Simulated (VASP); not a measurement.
Zr3TaZn, 5 atoms in the cell. It takes space group Pm-3m (No. 221, cubic). Conventional cell: a = 4.907 Å, b = 4.907 Å, c = 4.907 Å, α = 90.00°, β = 90.00°, γ = 90.00°. Zr (site symmetry 4/mmm) has 2 Zn at 2.45 Å within 3.2 Å. Within 4.6 Å of Ta (site symmetry m-3m) lie 12 Zr at 3.47 Å and 8 Zn at 4.25 Å. Zn (site symmetry m-3m) has 6 Zr at 2.45 Å within 3.2 Å. 

| Item | Value |
| --- | --- |
| Program | VASP 6.6.1 |
| Task | single point |
| Functional | PBE |
| Dispersion | D3(BJ) |
| Potentials or basis | VASP PAW PBE potentials, release 64 (Zr_sv, Ta_pv, Zn) |
| Cutoff | 500 eV |
| k mesh | 8 × 8 × 8 |
| Occupations | tetrahedron |
| Spin | no spin polarisation |
| Dipole correction | no |
| Further INCAR settings | ALGO = Normal; EDIFF = 1e-06; NBANDS = 38 |

Potentials or basis: VASP PAW PBE potentials, release 64 (Zr_sv, Ta_pv, Zn).

The run is started by

```bash
$ cat potpaw_PBE.64/Zr_sv/POTCAR potpaw_PBE.64/Ta_pv/POTCAR potpaw_PBE.64/Zn/POTCAR > POTCAR
$ mpirun -np 1 vasp_std > vasp.out
```

Hardware: 1 thread of Intel(R) Xeon(R) Processor (Emerald Rapids), on a shared host.

Q: Estimate the wall time of this run.

A: Wall time 2.5 min on 1 thread of Intel(R) Xeon(R) Processor (Emerald Rapids) (shared host), peak memory 0.31 GiB. Counts: scf iterations 15, k points 35.
